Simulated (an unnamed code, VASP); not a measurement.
# One calculation of BaTiO3, two programs

The input INCAR:

```
  ALGO = Normal
  EDIFF = 1E-6
  ENCUT = 1340
  GGA = PE
  GGA_COMPAT = False
  ISIF = 2
  ISMEAR = -1
  LASPH = True
  LCHARG = False
  LREAL = False
  LWAVE = False
  NBANDS = 51
  NELM = 120
  PREC = Accurate
  SIGMA = 0.05
```

KPOINTS

```
k-points
0
Gamma
  3 2 2
```

The input POSCAR:

```
BaTiO3
1.0
    0.0000000000     -2.8370500000     -2.8458000000
   -3.9841000000      2.8370500000     -2.8458000000
    3.9841000000      2.8370500000     -2.8458000000
Ba Ti O
2 2 6
Direct
    0.0148275600      0.5234218200      0.4959489100
    0.9851724400      0.9765781800      0.0040510900
    0.4694877500      0.0034791500      0.4981254400
    0.5147122500      0.4886208500      0.9939745600
    0.4861290400      0.2541884600      0.2805196700
    0.5296709600      0.7537115400      0.7273803300
    0.4350219600      0.8166803800      0.2799618100
    0.5599580400      0.1896096200      0.7263281900
    0.0211442800      0.0015745600      0.5051000400
    0.9914357200      0.4959154400      0.9923899600
```

input.yaml

```yaml
crystal:
  lattice:
    - [0.0, -2.83705, -2.8458]
    - [-3.9841, 2.83705, -2.8458]
    - [3.9841, 2.83705, -2.8458]
  atoms:
    - { symbol: Ba, position: [0.01482756, 0.52342182, 0.49594891] }
    - { symbol: Ba, position: [0.98517244, 0.97657818, 0.00405109] }
    - { symbol: Ti, position: [0.46948775, 0.00347915, 0.49812544] }
    - { symbol: Ti, position: [0.51471225, 0.48862085, 0.99397456] }
    - { symbol: O, position: [0.48612904, 0.25418846, 0.28051967] }
    - { symbol: O, position: [0.52967096, 0.75371154, 0.72738033] }
    - { symbol: O, position: [0.43502196, 0.81668038, 0.27996181] }
    - { symbol: O, position: [0.55995804, 0.18960962, 0.72632819] }
    - { symbol: O, position: [0.02114428, 0.00157456, 0.50510004] }
    - { symbol: O, position: [0.99143572, 0.49591544, 0.99238996] }
hamiltonian:
  xc: pbe
  pseudopotentials: { kind: paw }
kpoints:
  mp_grid: { grid: [3, 2, 2] }
scf:
  occupations: { method: fermi_dirac, width: 0.05 }
output:
  forces: true
  stress: true
  eigenvalues: true
```

Alike in both runs: task single point; functional PBE; k mesh 3 × 2 × 2; occupations fermi-dirac, width 0.05 eV; no spin polarisation.

|  | VASP | unnamed code |
| --- | --- | --- |
| version | VASP 6.6.1 | unnamed code |
| potentials or method | VASP PAW PBE potentials, release 64 (Ba_sv, Ti_sv, O_h) | unnamed-code PAW |
| plane-wave cutoff (eV) | 1340 | 420 |
| valence electrons in the cell | 80 | 80 |

```csv
,VASP,unnamed code,unnamed code less VASP
gap on the k mesh at the Fermi level (eV),0.66,0.68,+0.020
least direct gap on the mesh (eV),0.66,0.68,+0.020
pressure (GPa),19.4,17.9,-1.60
"traceless stress, the component that is largest in VASP (GPa)",-10.56,-10.80,-0.234
rms of the force components (eV/Å),3.161,3.170,+0.0093
```

Atom by atom the forces differ by 0.051 eV/Å (rms over components).

The k mesh is coarse, so the values compare programs but aren't converged. Spin-orbit coupling is off throughout. Noted on the unnamed code's run: odd divisions of the mesh miss points on the zone boundary, where band edges often lie, so the gap on the mesh can be too wide.

How long it took:

- unnamed code: 1.6 s of wall time on 4 threads of an Arm Neoverse V1, started by `dft run input.yaml --threads 4 --pin off --max-ram 11264MiB --backend cpu --events-out ev --progress --plain --runs-dir out`.

Each run was timed once on a shared host, so it is rough. A time includes anything else that the run computed. The unnamed code was a development build.
